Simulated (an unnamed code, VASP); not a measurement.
Be2CdO3: VASP beside the unnamed code

Contents of INCAR:

```
PREC = Accurate ; ENCUT = 600
EDIFF = 1E-7 ; ISMEAR = 0
SIGMA = 0.15 ; LREAL = F
LASPH = T ; NELM = 120
ALGO = Normal ; ISIF = 3
LWAVE = F ; LCHARG = F
GGA = PE ; IBRION = 2
NSW = 36 ; EDIFFG = -0.08
GGA_COMPAT = F ; NELMIN = 4
```

Contents of KPOINTS:

```
Automatic mesh
0
Gamma
  3 3 3
```

POSCAR

```
Be2CdO3
1.0
    4.3146065500      0.0000000000      0.0000000000
   -2.1573032700      3.7365588800      0.0000000000
    0.0000000000      0.0000000000      4.3112095200
Be Cd O
2 1 3
Direct
    0.3333333300      0.6666666700      0.5000000000
    0.6666666700      0.3333333300      0.5000000000
    0.0000000000      0.0000000000      0.5000000000
    0.5000000000      0.0000000000      0.0000000000
    0.0000000000      0.5000000000      0.0000000000
    0.5000000000      0.5000000000      0.0000000000
```

Input for the unnamed code:

```yaml
crystal:
  lattice:
    - [4.31460655, 0.0, 0.0]
    - [-2.15730327, 3.73655888, 0.0]
    - [0.0, 0.0, 4.31120952]
  atoms:
    - { symbol: Be, position: [0.33333333, 0.66666667, 0.5] }
    - { symbol: Be, position: [0.66666667, 0.33333333, 0.5] }
    - { symbol: Cd, position: [0.0, 0.0, 0.5] }
    - { symbol: O, position: [0.5, 0.0, 0.0] }
    - { symbol: O, position: [0.0, 0.5, 0.0] }
    - { symbol: O, position: [0.5, 0.5, 0.0] }
basis:
  ecutwfc: 420
kpoints:
  mp_grid: { grid: [3, 3, 3] }
hamiltonian:
  xc: pbe
scf:
  occupations: { method: gaussian, width: 0.15 }
  lower_state_search: "off"
output:
  forces: true
  stress: true
  eigenvalues: true
relax:
  adjacent_minimum: "off"
  f_tol: 0.08
  max_steps: 16
  cell: { stress_tol: 0.8 }
```

Alike in both runs: task relaxation of cell and atoms; functional PBE; k mesh 3 × 3 × 3; occupations gaussian, width 0.15 eV; no spin polarisation.

```csv
,VASP,unnamed code
version,VASP 6.6.1,unnamed code
potentials or method,"VASP PAW PBE potentials, release 64 (Be, Cd, O), cutoff 600 eV","scalar-relativistic, plane waves, PAW"
valence electrons in the cell,34,42
```

```tsv
	VASP	unnamed code	unnamed code less VASP
gap on the k mesh at the Fermi level, each at its own relaxed structure (eV)	none	none	-
relaxed volume (Å³/atom)	8.82	8.78	-0.044
relaxed cell length with the largest relative difference (Å)	2.503	2.497	-0.0056
```

A gap of «none» marks a metal or a gap that the smearing closes. VASP's potentials hold 34 valence electrons a cell and the unnamed code's 42, so a difference there can come from the potentials and not from the codes.

The k mesh is coarse, so the values compare programs but aren't converged. Noted on VASP's run: the volume moved by over 15 %.

Run times:

- unnamed code: 22 s of wall time on 1 thread of an Intel Xeon Platinum 8259CL (Skylake/Cascade Lake), started by `dft run input.yaml --threads 1 --pin off --max-ram 2560MiB --backend cpu --events-out ev --progress --plain --runs-dir out`.

Each run was timed once on a host shared with other jobs, which can slow it. The unnamed code's time covers its whole relaxation, of 17 steps. The unnamed code was a development build.
